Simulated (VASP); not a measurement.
Crystal: CaF2.

```
Ca F
1.0
     3.74957    0.00000    0.00000
     0.00000    3.74957    0.00000
     0.00000    0.00000    3.02289
Ca F
1 2
Direct
  0.00000 0.00000 0.50000
  0.50000 0.00000 0.00000
  0.00000 0.50000 0.00000
```

Base run:

| Quantity | Value |
| --- | --- |
| Program | VASP 6.6.1 |
| Functional | RPBE |
| Potentials or basis | VASP PAW PBE potentials, release 64 (Ca_sv, F) |
| Cutoff | 600 eV |
| k mesh | 7 × 7 × 9 |
| Occupations | fermi-dirac, width 0.05 eV |
| Spin | no spin polarisation |

Its results: band gap on the k mesh 5.37 eV, indirect (least direct gap 5.89 eV); pressure 3.8 GPa.

Question: The run is repeated on the same cell with these changes: functional from RPBE to revPBE. What comes out?

Answer: Band gap on the k mesh 5.34 eV, indirect (least direct gap 5.87 eV); pressure 2.9 GPa.

Caveats: the PAW data sets were made with another functional, which shifts forces and pressure a little.

A k mesh can miss the band edges.

Wall times with 3 atoms in the input: RPBE single point, 49 s; revPBE single point, 58 s. They ran on one MPI rank of Intel Xeon 8259CL. Launch command: `mpirun -np 1 vasp_std > vasp.out`. This isn't a like-for-like benchmark. The hosts were shared, so the times are rough.
